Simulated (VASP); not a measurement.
# Hf (P6/mmm) in VASP: single point with PBEsol

Aim: the single point of Hf with PBEsol.

Program: VASP 6.6.1. These are calculated values, not measurements. Logs are shortened: lines on timing, memory, paths and dates and some standing lists are left out, and cuts for length are marked.

## 1. The cell of the first run

It takes space group P6/mmm (No. 191, hexagonal). Conventional cell: a = 4.962 Å, b = 4.962 Å, c = 3.086 Å, α = 90.00°, β = 90.00°, γ = 120.00°. Within 3.8 Å of Hf (site symmetry -6m2) lie 11 Hf at 2.87 to 3.25 Å. Hf (site symmetry 6/mmm) has 14 Hf at 3.09 to 3.25 Å within 4.1 Å.

This isn't the form of Hf at room conditions, which is hcp.

## 2. Single point, PBEsol

INCAR

```
PREC = Accurate
ENCUT = 500
EDIFF = 1E-6
ISMEAR = 0
SIGMA = 0.1
LREAL = False
LASPH = True
NELM = 120
ALGO = Normal
ISIF = 2
LWAVE = False
LCHARG = False
GGA = PS
NBANDS = 22
GGA_COMPAT = False
```

KPOINTS

```
Automatic mesh
0
Gamma
  6 6 6
```

POSCAR

```
Hf
1.0
    4.9623295440      0.0000000000      0.0000000000
   -2.4811647720      4.2975034470      0.0000000000
    0.0000000000      0.0000000000      3.0862322500
Hf
3
Direct
    0.6666666700      0.3333333300      0.5000000000
    0.3333333300      0.6666666700      0.5000000000
    0.0000000000      0.0000000000      0.0000000000
```

Potentials or basis: VASP PAW PBE potentials, release 64 (Hf_pv).

Launch:

```console
cat potpaw_PBE.64/Hf_pv/POTCAR > POTCAR
mpirun -np 1 vasp_std > vasp.out
```

OUTCAR:

```text
PREC = Accurate
   ENCUT = 500
   EDIFF = 1E-6
   ISMEAR = 0
   LREAL = False
   LASPH = True
   NELM = 120
   ISIF = 2
   GGA = PS

 ion  position               nearest neighbor table
   1  0.667  0.333  0.500-   2 2.87   2 2.87   2 2.87   3 3.25   3 3.25   3 3.25   3 3.25   3 3.25
                             3 3.25
   2  0.333  0.667  0.500-   1 2.87   1 2.87   1 2.87   3 3.25   3 3.25   3 3.25   3 3.25   3 3.25
                             3 3.25
   3  0.000  0.000  0.000-   1 3.25   2 3.25   1 3.25   2 3.25   2 3.25   2 3.25   1 3.25   1 3.25
                             1 3.25   1 3.25   2 3.25   2 3.25

  LATTYP: Found a hexagonal cell.
 ALAT       =     4.9623295440
 C/A-ratio  =     0.6219321435

  Lattice vectors:

 A1 = (   4.9623295440,   0.0000000000,   0.0000000000)
 A2 = (  -2.4811647720,   4.2975034470,   0.0000000000)
 A3 = (   0.0000000000,   0.0000000000,   3.0862322500)

Analysis of symmetry for initial positions (statically):
=====================================================================
 Subroutine PRICEL returns:
 Original cell was already a primitive cell.

 Routine SETGRP: Setting up the symmetry group for a
 hexagonal supercell.

 Subroutine GETGRP returns: Found 24 space group operations
 (whereof 24 operations were pure point group operations)
 out of a pool of 24 trial point group operations.

The static configuration has the point symmetry D_6h.

Analysis of symmetry for dynamics (positions and initial velocities):
=====================================================================
 Subroutine PRICEL returns:
 Original cell was already a primitive cell.

 Routine SETGRP: Setting up the symmetry group for a
 hexagonal supercell.

 Subroutine GETGRP returns: Found 24 space group operations
 (whereof 24 operations were pure point group operations)
 out of a pool of 24 trial point group operations.

The dynamic configuration has the point symmetry D_6h.

 Subroutine INISYM returns: Found 24 space group operations
 (whereof 24 operations are pure point group operations),
 and found     1 'primitive' translations

----------------------------------------------------------------------------------------

                                     Primitive cell

  volume of cell :      65.8158

  direct lattice vectors                    reciprocal lattice vectors
     4.962329544  0.000000000  0.000000000     0.201518257  0.116346620  0.000000000
    -2.481164772  4.297503447  0.000000000     0.000000000  0.232693240  0.000000000
     0.000000000  0.000000000  3.086232250     0.000000000  0.000000000  0.324019685

  length of vectors
     4.962329544  4.962329544  3.086232250     0.232693240  0.232693240  0.324019685

  position of ions in fractional coordinates (direct lattice)
     0.666666670  0.333333330  0.500000000
     0.333333330  0.666666670  0.500000000
     0.000000000  0.000000000  0.000000000

  ion indices of the primitive-cell ions
   primitive index   ion index
                 1           1
                 2           2
                 3           3

----------------------------------------------------------------------------------------

 KPOINTS: Automatic mesh

Automatic generation of k-mesh.
 Grid dimensions read from file:
 generate k-points for:    6    6    6

 Generating k-lattice:

  Cartesian coordinates                     Fractional coordinates (reciprocal lattice)
     0.033586376  0.019391103  0.000000000     0.166666667  0.000000000  0.000000000
     0.000000000  0.038782207  0.000000000     0.000000000  0.166666667  0.000000000
     0.000000000  0.000000000  0.054003281     0.000000000  0.000000000  0.166666667

  Length of vectors
     0.038782207  0.038782207  0.054003281

  Shift w.r.t. Gamma in fractional coordinates (k-lattice)
     0.000000000  0.000000000  0.000000000

 Subroutine IBZKPT returns following result:
 ===========================================

 Found     28 irreducible k-points:

 Following reciprocal coordinates:
            Coordinates               Weight
  0.000000  0.000000  0.000000      1.000000
  0.166667  0.000000  0.000000      6.000000
  0.333333  0.000000  0.000000      6.000000
  0.500000 -0.000000  0.000000      3.000000
  0.166667  0.166667  0.000000      6.000000
  0.333333  0.166667  0.000000     12.000000
[... 16 lines left out ...]
  0.166667  0.000000  0.500000      6.000000
  0.333333  0.000000  0.500000      6.000000
 [... further k-points ...]
   k-points           NKPTS =     28   k-points in BZ     NKDIM =     28   number of bands    NBANDS=     22
   number of dos      NEDOS =    301   number of ions     NIONS =      3
   total plane-waves  NPLWV =  31104
   dimension x,y,z NGX =    36 NGY =   36 NGZ =   24
   dimension x,y,z NGXF=    72 NGYF=   72 NGZF=   48
   ions per type =               3
   NGX,Y,Z   is equivalent  to a cutoff of  12.06, 12.06, 12.93 a.u.
   NGXF,Y,Z  is equivalent  to a cutoff of  24.12, 24.12, 25.86 a.u.
 SYSTEM =  unknown system
   PREC   = accura    normal or accurate (medium, high low for compatibility)
   ISTART =      0    job   : 0-new  1-cont  2-samecut
   ICHARG =      2    charge: 1-file 2-atom 10-const
   ISPIN  =      1    spin polarized calculation?
   LNONCOLLINEAR =      F non collinear calculations
   LSORBIT =      F    spin-orbit coupling
   LASPH  =      T    aspherical Exc in radial PAW
   ENCUT  =  500.0 eV  36.75 Ry    6.06 a.u.   9.05  9.05  5.63*2*pi/ulx,y,z
   NELM   =    120;   NELMIN=  2; NELMDL= -5     # of ELM steps
   EDIFF  = 0.1E-05   stopping-criterion for ELM
   LREAL  =      F    real-space projection
   EDIFFG = 0.1E-04   stopping-criterion for IOM
   NSW    =      0    number of steps for IOM
   IBRION =     -1    ionic relax: 0-MD 1-quasi-New 2-CG
   NFREE  =      0    steps in history (QN), initial steepest desc. (CG)
   ISIF   =      2    stress and relaxation
   ISYM   =      2    0-nonsym 1-usesym 2-fastsym
   POTIM  = 0.5000    time-step for ionic-motion
   TEBEG  =    0.0;   TEEND  =   0.0 temperature during run
   PSTRESS=    0.0 pullay stress
   NELECT =      30.0000    total number of electrons
   NUPDOWN=      -1.0000    fix difference up-down
   EMIN   =  10.00;   EMAX   =-10.00  energy-range for DOS
   EFERMI =   0.00;   METHOD = LEGACY
   ISMEAR =     0;   SIGMA  =   0.10  broadening in eV -4-tet -1-fermi 0-gaus
   EFERMI_NEDOS =   21; number of points for ismear=-14 and -15
   IALGO  =     38    algorithm
   IMIX   =      4    mixing-type and parameters
     AMIX     =   0.40;   BMIX     =  1.00
     AMIX_MAG =   1.60;   BMIX_MAG =  1.00
  volume/ion in A,a.u.               =      21.94       148.05
  Fermi-wavevector in a.u.,A,eV,Ry     =   1.259907  2.380879 21.597416  1.587365
  Thomas-Fermi vector in A             =   2.393443
   LORBIT       =      0    0 simple, 1 ext, 2 COOP (PROOUT), +10 PAW based schemes
   GGA     = PS    functional components
   LHFCALC =     F    Hartree Fock is set to
   AEXX    =    0.0000 exact exchange contribution
   IVDW    =     0    specifies the selected vdW correction
   LEPSILON=     F    determine dielectric tensor
   LRPA    =     F    only Hartree local field effects (RPA)
 non-spin polarized calculation
 Gauss-broadening in eV      SIGMA  =   0.10
  energy-cutoff  :      500.00
  volume of cell :       65.82
 maximum number of plane-waves:      1683
   NGX = 19   NGY = 19   NGZ = 11

 number of electron      29.9999997 magnetization

 Free energy of the ion-electron system (eV)
  ---------------------------------------------------
  ext. energy  EPLUGINS =         0.00000000
  ---------------------------------------------------
  free energy    TOTEN  =       -31.39931560 eV

  energy without entropy =      -31.38575649  energy(sigma->0) =      -31.39253605

 E-fermi :   4.6592     XC(G=0): -11.4805

 val. band max:        4.6118621117   @ k =   0.5000  -0.0000   0.1667
 cond. band min:       4.6743693780   @ k =   0.3333   0.3333   0.1667
 fundamental gap:      0.0625072663
 Fermi energy:         4.6592458974

 k-point     1 :       0.0000    0.0000    0.0000
  band No.  band energies     occupation
      1     -25.9529      2.00000
      2     -25.9529      2.00000
      3     -25.9094      2.00000
      4     -25.9094      2.00000
      5     -25.5352      2.00000
      6     -25.2910      2.00000
[... 14 lines left out ...]
     21       7.6094      0.00000
     22       7.6174      0.00000

 k-point     2 :       0.1667    0.0000    0.0000
  band No.  band energies     occupation
      1     -26.0650      2.00000
      2     -26.0280      2.00000
      3     -25.7934      2.00000
      4     -25.7692      2.00000
      5     -25.5238      2.00000
      6     -25.2936      2.00000
[... 14 lines left out ...]
     21       7.1429      0.00000
     22       8.4918      0.00000

 k-point     3 :       0.3333    0.0000    0.0000
  band No.  band energies     occupation
      1     -26.1589      2.00000
      2     -26.0013      2.00000
      3     -25.6912      2.00000
      4     -25.6826      2.00000
      5     -25.4992      2.00000
      6     -25.3293      2.00000
[... 14 lines left out ...]
     21       8.0459      0.00000
     22       8.9197      0.00000

 k-point     4 :       0.5000   -0.0000    0.0000
  band No.  band energies     occupation
      1     -26.1930      2.00000
      2     -25.9184      2.00000
      3     -25.7469      2.00000
      4     -25.6526      2.00000
      5     -25.4858      2.00000
      6     -25.3525      2.00000
[... 14 lines left out ...]
     21       7.7581      0.00000
     22       9.0601      0.00000

 k-point     5 :       0.1667    0.1667    0.0000
  band No.  band energies     occupation
      1     -26.0941      2.00000
      2     -26.0695      2.00000
      3     -25.7460      2.00000
      4     -25.6465      2.00000
      5     -25.5058      2.00000
      6     -25.3133      2.00000
[... 417 lines left out ...]
 k-point    22 :       0.0000    0.0000    0.5000
  band No.  band energies     occupation
      1     -26.0142      2.00000
      2     -25.9143      2.00000
      3     -25.8382      2.00000
      4     -25.8382      2.00000
      5     -25.8247      2.00000
      6     -25.8247      2.00000
[... 14 lines left out ...]
     21       9.9369      0.00000
     22      10.9144      0.00000

 k-point    23 :       0.1667    0.0000    0.5000
  band No.  band energies     occupation
      1     -26.0332      2.00000
      2     -25.9734      2.00000
      3     -25.8541      2.00000
      4     -25.8250      2.00000
      5     -25.7993      2.00000
      6     -25.7574      2.00000
[... 14 lines left out ...]
     21       9.7204      0.00000
     22      10.0009      0.00000

 k-point    24 :       0.3333    0.0000    0.5000
  band No.  band energies     occupation
      1     -26.0859      2.00000
      2     -26.0266      2.00000
      3     -25.8837      2.00000
      4     -25.8257      2.00000
      5     -25.7571      2.00000
      6     -25.6746      2.00000
[... 14 lines left out ...]
     21       9.2640      0.00000
     22       9.4446      0.00000

 [... further k-points ...]

------------------------ aborting loop because EDIFF is reached ----------------------------------------

  FORCE on cell =-STRESS in cart. coord.  units (eV):
  Direction    XX          YY          ZZ          XY          YZ          ZX
  --------------------------------------------------------------------------------------
  -------------------------------------------------------------------------------------
  Total       -1.4245447     -1.4245447     -0.9899568      0.0000000      0.0000000      0.0000000
  in kB      -34.6781732    -34.6781732    -24.0988532      0.0000000      0.0000000      0.0000000
  external PRESSURE =     -31.1517332 kB  Pullay stress =       0.0000000 kB

 VOLUME and BASIS-vectors are now :
 -----------------------------------------------------------------------------
  energy-cutoff  :      500.00
  volume of cell :       65.82
      direct lattice vectors                 reciprocal lattice vectors
     4.962329544  0.000000000  0.000000000     0.201518257  0.116346620  0.000000000
    -2.481164772  4.297503447  0.000000000     0.000000000  0.232693240  0.000000000
     0.000000000  0.000000000  3.086232250     0.000000000  0.000000000  0.324019685

 POSITION                                       TOTAL-FORCE (eV/Angst)
 -----------------------------------------------------------------------------------
      2.48116      1.43250      1.54312        -0.000000      0.000000      0.000000
     -0.00000      2.86500      1.54312         0.000000      0.000000      0.000000
      0.00000      0.00000      0.00000         0.000000      0.000000      0.000000
 -----------------------------------------------------------------------------------
    total drift:                               -0.000000      0.000000      0.000000

  FREE ENERGIE OF THE ION-ELECTRON SYSTEM (eV)
  ---------------------------------------------------
  free  energy   TOTEN  =       -31.3993156035 eV

  energy  without entropy=      -31.3857564878  energy(sigma->0) =      -31.39253605
```

It took 36 s on 1 thread of Intel Xeon (Emerald Rapids), shared host; peak memory 0.18 GiB.

Results:

* Free energy: -31.3993 eV
* Pressure: -3.1 GPa
* Band gap on the k mesh: zero (bands 15 and 16 overlap by 0.88 eV)

Caveat: the cell stands under tension; the PAW data sets were made with another functional, which shifts forces and pressure a little; spin-orbit coupling is left out, which moves the levels of the heavy elements.

The gap in the log of VASP goes by the Fermi energy; the results here count the filled bands.